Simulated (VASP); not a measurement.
A run of VASP 6.6.1 is set up as follows.

INCAR

```
PREC     = Accurate       # precision mode
ENCUT    = 520            # plane-wave cutoff, eV
EDIFF    = 1E-6           # SCF threshold, eV
ISMEAR   = 0              # smearing method
SIGMA    = 0.1            # smearing width, eV
LREAL    = False          # projectors in reciprocal space
LASPH    = True           # aspherical terms in the spheres
NELM     = 100            # most SCF steps
ALGO     = Normal         # electronic algorithm
ISIF     = 2              # what is computed and relaxed
LWAVE    = False          # write WAVECAR
LCHARG   = False          # write CHGCAR
GGA      = PE             # functional
NBANDS   = 29             # bands
```

KPOINTS

```
regular mesh
0
Gamma
  10 10 6
```

The input POSCAR:

```
BeSnC
1.0
    3.6081096336      0.0000000000      0.0000000000
    0.0000000000      3.6081096336      0.0000000000
    0.0000000000      0.0000000000      7.4171133308
Be Sn C
2 2 2
Direct
    0.5000000000      0.0000000000      0.0125662581
    0.0000000000      0.5000000000      0.9874337419
    0.5000000000      0.0000000000      0.6439140752
    0.0000000000      0.5000000000      0.3560859248
    0.0000000000      0.0000000000      0.0000000000
    0.5000000000      0.5000000000      0.0000000000
```

Potentials or basis: VASP PAW PBE potentials, release 64 (Be, Sn_d, C).

Command:

```bash
$ cat potpaw_PBE.64/Be/POTCAR potpaw_PBE.64/Sn_d/POTCAR potpaw_PBE.64/C/POTCAR > POTCAR
$ mpirun -np 1 vasp_std > vasp.out
```

**Question.** Predict the band gap on the k mesh.

**Answer.** Zero (bands 20 and 21 overlap by 1.99 eV).

**Question.** What does it give for the pressure?

**Answer.** 0.0 GPa.

Caveat: spin-orbit coupling is left out, which moves the levels of the heavy elements.

Timing: the PBE single point behind this (6 atoms in its input) took 2.6 min (wall time) on one MPI rank of virtual AMD Turin. The host was shared, so the time is rough.
